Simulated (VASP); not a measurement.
A run of VASP 6.6.1:

INCAR

```
PREC = Accurate
ENCUT = 600
EDIFF = 1E-7
ISMEAR = 0
SIGMA = 0.02
LREAL = F
LASPH = T
NELM = 80
ALGO = Normal
ISIF = 4
LWAVE = F
LCHARG = F
GGA = PE
IBRION = 2
NSW = 50
EDIFFG = -0.01
```

Contents of KPOINTS:

```
Automatic mesh
0
Gamma
  6 6 2
```

File POSCAR:

```
Zn3CdTe4
1.0
    4.2378731930      0.0000000000      0.0000000000
   -2.1189365965      3.6701058432      0.0000000000
    0.0000000000      0.0000000000     14.0986654119
Zn Cd Te
3 1 4
Direct
    0.3333333333      0.6666666667      0.5001372727
    0.6666666667      0.3333333333      0.2576394083
    0.6666666667      0.3333333333      0.7417575562
    0.3333333333      0.6666666667      0.0053816589
    0.3333333333      0.6666666667      0.1983618432
    0.3333333333      0.6666666667      0.6827537361
    0.6666666667      0.3333333333      0.4403415766
    0.6666666667      0.3333333333      0.9236269480
```

Potentials or basis: VASP PAW PBE potentials, release 64 (Zn, Cd, Te).

Run with:

```bash
$ cat potpaw_PBE.64/Zn/POTCAR potpaw_PBE.64/Cd/POTCAR potpaw_PBE.64/Te/POTCAR > POTCAR
$ mpirun -np 1 vasp_std > vasp.out
```

Hardware: 1 thread of Intel(R) Xeon(R) 6975P-C (Granite Rapids), on a shared host.

Task: Estimate the wall time of this run.

Result: Run time: 6.2 min on 1 thread of Intel(R) Xeon(R) 6975P-C (Granite Rapids) (shared host), peak memory 0.51 GiB. Counts: scf iterations 46, k points 14, ion steps 6.
